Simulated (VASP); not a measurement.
# Bi2H3 (P-3m1) in VASP: a series of runs, part 3 of 3

VASP 6.6.1. The steps go on from the part before.

## (5) Relaxation of cell and atoms, PBE

This run uses another cell than the first one, of 15.59 Å³/atom.

INCAR reads:

```
PREC = Accurate
ENCUT = 600
EDIFF = 1E-6
ISMEAR = 0
SIGMA = 0.1
LREAL = False
LASPH = True
NELM = 60
ALGO = Normal
ISIF = 3
LWAVE = False
LCHARG = False
GGA = PE
IBRION = 2
NSW = 90
EDIFFG = -0.04
```

KPOINTS reads:

```
regular mesh
0
Gamma
  6 6 4
```

POSCAR reads:

```
Bi2H3
1.0
    3.8678146151      0.0000000000      0.0000000000
   -1.9339073076      3.3496257138      0.0000000000
    0.0000000000      0.0000000000      6.0176912667
Bi H
2 3
Direct
    0.3333333333      0.6666666667      0.2450000000
    0.6666666667      0.3333333333      0.7550000000
    0.0000000000      0.0000000000      0.0000000000
    0.3333333333      0.6666666667      0.6450000000
    0.6666666667      0.3333333333      0.3550000000
```

Potentials or basis: VASP PAW PBE potentials, release 64 (Bi_d, H).

The run is started by

```bash
$ cat potpaw_PBE.64/Bi_d/POTCAR potpaw_PBE.64/H/POTCAR > POTCAR
$ mpirun -np 1 vasp_std > vasp.out
```

OUTCAR:

```text
PREC = Accurate
   ENCUT = 600
   EDIFF = 1E-6
   ISMEAR = 0
   LREAL = False
   LASPH = True
   NELM = 60
   ISIF = 3
   GGA = PE
   IBRION = 2
   NSW = 90
   EDIFFG = -0.04

 ion  position               nearest neighbor table
   1  0.333  0.667  0.245-   5 2.33   5 2.33   5 2.33   2 3.70   2 3.70   2 3.70   2 3.80   2 3.80
                             2 3.80
   2  0.667  0.333  0.755-   4 2.33   4 2.33   4 2.33   1 3.70   1 3.70   1 3.70   1 3.80   1 3.80
                             1 3.80
   3  0.000  0.000  0.000-
   4  0.333  0.667  0.645-   2 2.33   2 2.33   2 2.33
   5  0.667  0.333  0.355-   1 2.33   1 2.33   1 2.33

  LATTYP: Found a hexagonal cell.
 ALAT       =     3.8678146151
 C/A-ratio  =     1.5558375635

  Lattice vectors:

 A1 = (   3.8678146151,   0.0000000000,   0.0000000000)
 A2 = (  -1.9339073076,   3.3496257138,   0.0000000000)
 A3 = (   0.0000000000,   0.0000000000,   6.0176912667)

Analysis of symmetry for initial positions (statically):
=====================================================================
 Subroutine PRICEL returns:
 Original cell was already a primitive cell.

 Routine SETGRP: Setting up the symmetry group for a
 hexagonal supercell.

 Subroutine GETGRP returns: Found 12 space group operations
 (whereof 12 operations were pure point group operations)
 out of a pool of 24 trial point group operations.

The static configuration has the point symmetry D_3d.

Analysis of symmetry for dynamics (positions and initial velocities):
=====================================================================
 Subroutine PRICEL returns:
 Original cell was already a primitive cell.

 Routine SETGRP: Setting up the symmetry group for a
 hexagonal supercell.

 Subroutine GETGRP returns: Found 12 space group operations
 (whereof 12 operations were pure point group operations)
 out of a pool of 24 trial point group operations.

The dynamic configuration has the point symmetry D_3d.

 Subroutine INISYM returns: Found 12 space group operations
 (whereof 12 operations are pure point group operations),
 and found     1 'primitive' translations

----------------------------------------------------------------------------------------

                                     Primitive cell

  volume of cell :      77.9636

  direct lattice vectors                    reciprocal lattice vectors
     3.867814615  0.000000000  0.000000000     0.258543932  0.149270409  0.000000000
    -1.933907308  3.349625714  0.000000000     0.000000000  0.298540818  0.000000000
     0.000000000  0.000000000  6.017691267     0.000000000  0.000000000  0.166176687

  length of vectors
     3.867814615  3.867814615  6.017691267     0.298540818  0.298540818  0.166176687

  position of ions in fractional coordinates (direct lattice)
     0.333333333  0.666666667  0.245000000
     0.666666667  0.333333333  0.755000000
     0.000000000  0.000000000  0.000000000
     0.333333333  0.666666667  0.645000000
     0.666666667  0.333333333  0.355000000

  ion indices of the primitive-cell ions
   primitive index   ion index
                 1           1
[... 61 lines left out ...]
   dimension x,y,z NGXF=    64 NGYF=   64 NGZF=   96
   ions per type =               2   3
   NGX,Y,Z   is equivalent  to a cutoff of  13.75, 13.75, 13.26 a.u.
   NGXF,Y,Z  is equivalent  to a cutoff of  27.51, 27.51, 26.52 a.u.
 SYSTEM =  unknown system
   PREC   = accura    normal or accurate (medium, high low for compatibility)
   ISTART =      0    job   : 0-new  1-cont  2-samecut
   ICHARG =      2    charge: 1-file 2-atom 10-const
   ISPIN  =      1    spin polarized calculation?
   LNONCOLLINEAR =      F non collinear calculations
   LSORBIT =      F    spin-orbit coupling
   LASPH  =      T    aspherical Exc in radial PAW
   ENCUT  =  600.0 eV  44.10 Ry    6.64 a.u.   7.72  7.72 12.02*2*pi/ulx,y,z
   NELM   =     60;   NELMIN=  2; NELMDL= -5     # of ELM steps
   EDIFF  = 0.1E-05   stopping-criterion for ELM
   LREAL  =      F    real-space projection
   EDIFFG = -.4E-01   stopping-criterion for IOM
   NSW    =     90    number of steps for IOM
   IBRION =      2    ionic relax: 0-MD 1-quasi-New 2-CG
   NFREE  =      1    steps in history (QN), initial steepest desc. (CG)
   ISIF   =      3    stress and relaxation
   ISYM   =      2    0-nonsym 1-usesym 2-fastsym
   POTIM  = 0.5000    time-step for ionic-motion
   TEBEG  =    0.0;   TEEND  =   0.0 temperature during run
   PSTRESS=    0.0 pullay stress
   NELECT =      33.0000    total number of electrons
   NUPDOWN=      -1.0000    fix difference up-down
   EMIN   =  10.00;   EMAX   =-10.00  energy-range for DOS
   EFERMI =   0.00;   METHOD = LEGACY
   ISMEAR =     0;   SIGMA  =   0.10  broadening in eV -4-tet -1-fermi 0-gaus
   EFERMI_NEDOS =   21; number of points for ismear=-14 and -15
   IALGO  =     38    algorithm
   IMIX   =      4    mixing-type and parameters
     AMIX     =   0.40;   BMIX     =  1.00
     AMIX_MAG =   1.60;   BMIX_MAG =  1.00
  volume/ion in A,a.u.               =      15.59       105.22
  Fermi-wavevector in a.u.,A,eV,Ry     =   1.229180  2.322814 20.556822  1.510884
  Thomas-Fermi vector in A             =   2.364077
   LORBIT       =      0    0 simple, 1 ext, 2 COOP (PROOUT), +10 PAW based schemes
   GGA     = PE    functional components
   LHFCALC =     F    Hartree Fock is set to
   AEXX    =    0.0000 exact exchange contribution
   IVDW    =     0    specifies the selected vdW correction
   LEPSILON=     F    determine dielectric tensor
   LRPA    =     F    only Hartree local field effects (RPA)
 conjugate gradient relaxation of ions
 non-spin polarized calculation
 Gauss-broadening in eV      SIGMA  =   0.10
  energy-cutoff  :      600.00
  volume of cell :       77.96
 maximum number of plane-waves:      2647
 NGX is ok and might be reduce to    32

--------------------------------------- Ionic step        1  -------------------------------------------

 number of electron      33.0000000 magnetization

 Free energy of the ion-electron system (eV)
  ---------------------------------------------------
  ext. energy  EPLUGINS =         0.00000000
  ---------------------------------------------------
  free energy    TOTEN  =       -14.53717640 eV

  energy without entropy =      -14.52388820  energy(sigma->0) =      -14.53053230

------------------------ aborting loop because EDIFF is reached ----------------------------------------

  FORCE on cell =-STRESS in cart. coord.  units (eV):
  Direction    XX          YY          ZZ          XY          YZ          ZX
  --------------------------------------------------------------------------------------
  -------------------------------------------------------------------------------------
  Total       -0.8687107     -0.8687107     -0.2379657      0.0000000     -0.0000000      0.0000000
  in kB      -17.8522901    -17.8522901     -4.8902734      0.0000000     -0.0000000      0.0000000
  external PRESSURE =     -13.5316178 kB  Pullay stress =       0.0000000 kB
[... 98 lines left out ...]
  FREE ENERGIE OF THE ION-ELECTRON SYSTEM (eV)
  ---------------------------------------------------
  free  energy   TOTEN  =       -14.5902872243 eV

  energy  without entropy=      -14.5769407101  energy(sigma->0) =      -14.58361397

[... ionic steps 4 to 9 ...]

--------------------------------------- Ionic step       10  -------------------------------------------

 number of electron      32.9999997 magnetization

------------------------ aborting loop because EDIFF is reached ----------------------------------------
[... 34 lines left out ...]
--------------------------------------- Ionic step       11  -------------------------------------------

 number of electron      32.9999997 magnetization

 E-fermi :   6.6684     XC(G=0): -10.0046

 val. band max:        6.6652839439   @ k =   0.3333   0.1667   0.0000
 cond. band min:       6.6687423154   @ k =   0.3333   0.0000   0.2500
 fundamental gap:      0.0034583715
 Fermi energy:         6.6684263658

 k-point     1 :       0.0000    0.0000    0.0000
  band No.  band energies     occupation
      1     -16.6437      2.00000
      2     -16.6437      2.00000
      3     -16.6368      2.00000
      4     -16.6331      2.00000
      5     -16.6331      2.00000
      6     -16.6256      2.00000
[... 579 lines left out ...]
--------------------------------------- Ionic step       12  -------------------------------------------

 number of electron      32.9999998 magnetization

 Free energy of the ion-electron system (eV)
  ---------------------------------------------------
  ext. energy  EPLUGINS =         0.00000000
  ---------------------------------------------------
  free energy    TOTEN  =       -14.63075625 eV

  energy without entropy =      -14.62083648  energy(sigma->0) =      -14.62579637

 E-fermi :   6.6508     XC(G=0):  -9.9991

 val. band max:        6.6478662086   @ k =   0.3333   0.1667   0.0000
 cond. band min:       6.6941729848   @ k =   0.1667   0.0000   0.5000
 fundamental gap:      0.0463067762
 Fermi energy:         6.6507983974

 k-point     1 :       0.0000    0.0000    0.0000
  band No.  band energies     occupation
      1     -16.6551      2.00000
      2     -16.6551      2.00000
      3     -16.6482      2.00000
      4     -16.6443      2.00000
      5     -16.6443      2.00000
      6     -16.6369      2.00000
[... 573 lines left out ...]
  FREE ENERGIE OF THE ION-ELECTRON SYSTEM (eV)
  ---------------------------------------------------
  free  energy   TOTEN  =       -14.6307562497 eV

  energy  without entropy=      -14.6208364835  energy(sigma->0) =      -14.62579637

 reached required accuracy - stopping structural energy minimisation
```

OSZICAR:

```text
N       E                     dE             d eps       ncg     rms          rms(c)
DAV:   1     0.309820205671E+03    0.30982E+03   -0.18216E+04   960   0.205E+03
DAV:   2     0.125057882651E+02   -0.29731E+03   -0.29279E+03   968   0.482E+02
DAV:   3    -0.140906817842E+02   -0.26596E+02   -0.25498E+02  1160   0.160E+02
[... 96 lines left out ...]
DAV:   1    -0.146310846893E+02   -0.11339E-02   -0.11100E-01  1152   0.290E+00    0.110E-01
DAV:   2    -0.146308533647E+02    0.23132E-03   -0.23238E-03  1124   0.557E-01    0.537E-02
DAV:   3    -0.146307589574E+02    0.94407E-04   -0.54366E-04  1072   0.325E-01    0.111E-02
DAV:   4    -0.146307572373E+02    0.17201E-05   -0.42938E-05  1064   0.735E-02    0.541E-03
DAV:   5    -0.146307562497E+02    0.98755E-06   -0.37385E-06   820   0.184E-02
  12 F= -.14630756E+02 E0= -.14625796E+02  d E =-.111312E-02
```

It took 6.5 min on 1 thread of Intel Xeon Platinum 8175M at 2.50GHz (Skylake/Cascade Lake), shared host; peak memory 0.24 GiB.

Results:

- Free energy: -14.6308 eV
- Relaxed volume: 15.28 Å³/atom
- Relaxed cell: a = 3.800 Å, b = 3.800 Å, c = 6.109 Å, α = 90.00°, β = 90.00°, γ = 120.00°
- Space group after relaxing (to 0.1 Å): P-3m1 (No. 164)
- Energy gained by relaxing: 18.7 meV/atom
- Ionic steps: 12
- Pressure after relaxing: 0.0 GPa
- Largest force after relaxing: 0.039 eV/Å
- Band gap on the k mesh: zero (an odd number of electrons rules out a gap without spin polarisation)

Forces in eV/Å, atoms in the order of the input:
```
Bi   0.000  0.000 -0.013
Bi   0.000  0.000  0.013
H    0.000  0.000  0.000
H    0.000  0.000  0.039
H    0.000  0.000 -0.039
```

Step by step:
| step | energy change (eV) | largest force (eV/Å) | pressure (GPa) | volume (Å³) |
| --- | --- | --- | --- | --- |
| 1 | 0.0000 | 0.4391 | -1.35 | 77.96 |
| 2 | -0.0296 | 0.4234 | -0.36 | 76.49 |
| 3 | -0.0531 | 0.3657 | 1.55 | 74.12 |
| 4 | -0.0762 | 0.2408 | 1.33 | 74.55 |
| 5 | -0.0891 | 0.0364 | 0.90 | 75.08 |
| 6 | -0.0893 | 0.0410 | 0.90 | 75.15 |
| 7 | -0.0924 | 0.0487 | 0.08 | 76.13 |
| 8 | -0.0925 | 0.0497 | 0.03 | 76.26 |
| 9 | -0.0923 | 0.0516 | -0.25 | 76.53 |
| 10 | -0.0925 | 0.0499 | -0.06 | 76.30 |
| 11 | -0.0928 | 0.0473 | -0.04 | 76.32 |
| 12 | -0.0936 | 0.0392 | -0.04 | 76.40 |

Final structure:
```
Bi H
1.0
     3.80019    0.00000    0.00000
    -1.90009    3.29106    0.00000
     0.00000    0.00000    6.10886
Bi H
2 3
Direct
  0.33333 0.66667 0.22457
  0.66667 0.33333 0.77543
  0.00000 0.00000 0.00000
  0.33333 0.66667 0.64433
  0.66667 0.33333 0.35567
```

Caveat: spin-orbit coupling is left out, which moves the levels of the heavy elements; an odd number of electrons without spin polarisation forces a metal; a magnetic or distorted state may lie lower.

## (6) Overview

```csv
task,cell,k mesh,cutoff (eV),gap on the mesh (eV),pressure (GPa),largest force (eV/Å)
single point,"a = 3.800, b = 3.800, c = 6.091 Å, angles 90.0, 90.0, 120.0°, 5 atoms, atomic positions A",6 × 6 × 4,520,none,0.1,0.01
single point,"a = 3.868, b = 3.868, c = 6.018 Å, angles 90.0, 90.0, 120.0°, 5 atoms, atomic positions B",6 × 6 × 4,520,none,-1.4,0.44
single point,"a = 3.797, b = 3.797, c = 6.101 Å, angles 90.0, 90.0, 120.0°, 5 atoms, atomic positions C",12 × 12 × 6,520,none,-0.1,0.01
relaxation of cell and atoms,"relaxed from a = 3.868, b = 3.868, c = 6.018 Å, angles 90.0, 90.0, 120.0°, 5 atoms, atomic positions B",6 × 6 × 4,600,none,0.0,0.04
```

Alike in all rows: level PBE; potentials or basis VASP PAW PBE potentials, release 64 (Bi_d, H); no spin polarisation; smearing gaussian 0.1 eV.

Caveats: spin-orbit coupling is left out, which moves the levels of the heavy elements; an odd number of electrons without spin polarisation forces a metal; a magnetic or distorted state may lie lower.

Absolute energies hang on the potentials; compare differences alone.

The gap in the log of VASP goes by the Fermi energy; the results here count the filled bands.